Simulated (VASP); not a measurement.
Here is a VASP 6.6.1 calculation.

INCAR

```
SYSTEM = NbInSe4
ALGO = Normal
EDIFF = 1E-7
EDIFFG = -0.04
ENCUT = 500
GGA = PE
GGA_COMPAT = .FALSE.
IBRION = 2
ISIF = 3
ISMEAR = 0
ISPIN = 2
LASPH = .TRUE.
LCHARG = .FALSE.
LMAXMIX = 4
LORBIT = 11
LREAL = .FALSE.
LWAVE = .FALSE.
MAGMOM = 2.64 0.17 -0.11 -0.06 -0.06 -0.06
NELM = 200
NELMIN = 4
NSW = 90
PREC = Accurate
SIGMA = 0.1
```

File KPOINTS:

```
k-points
0
G
  3 3 4
  0 0 0
```

The input POSCAR:

```
NbInSe4
1.0
    6.0339694600      0.0000000000      0.0000000000
   -3.0169847300      5.2255708400      0.0000000000
    0.0000000000      0.0000000000      4.8258098100
Nb In Se
1 1 4
Direct
    0.6666666700      0.3333333300      0.0000000000
    0.0000000000      0.0000000000      0.0000000000
    0.3333333300      0.6666666700      0.0000000000
    0.6584224500      0.8292112300      0.5000000000
    0.1707887700      0.8292112300      0.5000000000
    0.1707887700      0.3415775500      0.5000000000
```

Potentials or basis: VASP PAW PBE potentials, release 64 (Nb_sv, In_d, Se).

The run is started by

```sh
$ cat potpaw_PBE.64/Nb_sv/POTCAR potpaw_PBE.64/In_d/POTCAR potpaw_PBE.64/Se/POTCAR > POTCAR
$ mpirun -np 1 vasp_std > vasp.out
```

(1) What does it give for the net moment?

(2) Predict the relaxed volume.

Answers

(1) 3.99 μB per cell.

(2) 27.91 Å³/atom.

Caveat: the k points lie up to 0.47 Å⁻¹ apart in the final cell, too coarse for converged energies and pressures of a metal; a cell axis changed by over 15 % at a fixed basis, so the end point is rough.

Timing: the PBE cell relaxation behind this (6 atoms in its input) took 40 min of wall time on one MPI rank of AMD EPYC 9755. The host was shared, so the time is rough.
